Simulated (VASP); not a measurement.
Wanted: the native input for a VASP 6.6.1 run.

```yaml
Task: single point
Functional: LDA
Potentials_or_basis: VASP PAW LDA potentials, release 64 (Te)
Cutoff: 500 eV
k_mesh: 14 × 14 × 14
Occupations: fermi-dirac, width 0.02 eV
Spin: no spin polarisation
Dipole_correction: no
Further_INCAR_settings: ALGO = Normal; EDIFF = 1e-06; NBANDS = 9
```

The structure of Te lies in POSCAR:

```
Te
1.0
    2.3511296351      1.3574253277      1.7241180786
   -2.3511296351      1.3574253277      1.7241180786
    0.0000000000     -2.7148506555      1.7241180786
Te
1
Direct
    0.5000000000      0.5000000000      0.5000000000
```

One way to write it, as run:

INCAR

```
PREC = Accurate ; ENCUT = 500
EDIFF = 1E-6 ; ISMEAR = -1
SIGMA = 0.02 ; LREAL = False
LASPH = True ; NELM = 120
ALGO = Normal ; ISIF = 2
LWAVE = False ; LCHARG = True
LELF = True ; LVHAR = True
NBANDS = 9 ; GGA_COMPAT = False
```

KPOINTS

```
regular mesh
0
Gamma
  14 14 14
```

Potentials or basis: VASP PAW LDA potentials, release 64 (Te).

Launch:

```bash
$ cat potpaw_LDA.64/Te/POTCAR > POTCAR
$ mpirun -np 1 vasp_std > vasp.out
```

It gave:

The pressure is -4.2 GPa and the band gap on the k mesh is zero (bands 3 and 4 overlap by 4.55 eV).

Caveat: the cell stands under tension; spin-orbit coupling is left out, which moves the levels of the heavy elements.

Wall time 23 s on 1 thread of Intel Xeon 8481C, with other jobs on the host, peak memory 0.19 GiB.
